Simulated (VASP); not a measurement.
A run of VASP 6.6.1 is set up as follows.

INCAR

```
SYSTEM = MgZr2N4
  ALGO = Normal
  EDIFF = 1E-6
  ENCUT = 600
  GGA = PE
  GGA_COMPAT = .FALSE.
  ISIF = 2
  ISMEAR = 0
  LASPH = .TRUE.
  LCHARG = .FALSE.
  LREAL = .FALSE.
  LWAVE = .FALSE.
  NBANDS = 32
  NELM = 120
  PREC = Accurate
  SIGMA = 0.2
```

The input KPOINTS:

```
k-points
0
G
  4 4 4
  0 0 0
```

Contents of POSCAR:

```
MgZr2N4
1.0
   -2.6398322331      2.6398322331      2.9531703924
    2.6398322331     -2.6398322331      2.9531703924
    2.6398322331      2.6398322331     -2.9531703924
Mg Zr N
1 2 4
Direct
    0.0000000000      0.0000000000      0.0000000000
    0.7500000000      0.2500000000      0.5000000000
    0.2500000000      0.7500000000      0.5000000000
    0.2633447813      0.2633447813      0.5266895627
    0.7366552187      0.7366552187      0.4733104373
    0.2633447813      0.7366552187      0.0000000000
    0.7366552187      0.2633447813      0.0000000000
```

Potentials or basis: VASP PAW PBE potentials, release 64 (Mg, Zr_sv, N).

Launch:

```sh
$ cat potpaw_PBE.64/Mg/POTCAR potpaw_PBE.64/Zr_sv/POTCAR potpaw_PBE.64/N/POTCAR > POTCAR
$ mpirun -np 1 vasp_std > vasp.out
```

Task: What does it give for the pressure?

Result: 0.1 GPa.

Task: Estimate the largest force.

Result: 0.013 eV/Å.

Task: Estimate the band gap on the k mesh.

Result: Zero (bands 23 and 24 overlap by 2.08 eV).

Forces in eV/Å, atoms in the order of the input:
```
Mg   0.000  0.000  0.000
Zr   0.000  0.000  0.000
Zr   0.000  0.000  0.000
N    0.009  0.009  0.000
N   -0.009 -0.009  0.000
N   -0.009  0.009  0.000
N    0.009 -0.009  0.000
```

Caveat: the k points lie up to 0.40 Å⁻¹ apart, too coarse for converged energies and pressures of a metal.

The PBE single point behind this (7 atoms in its input) took 82 s on one MPI rank of Intel Xeon (Emerald Rapids). The host was shared, so the time is rough.
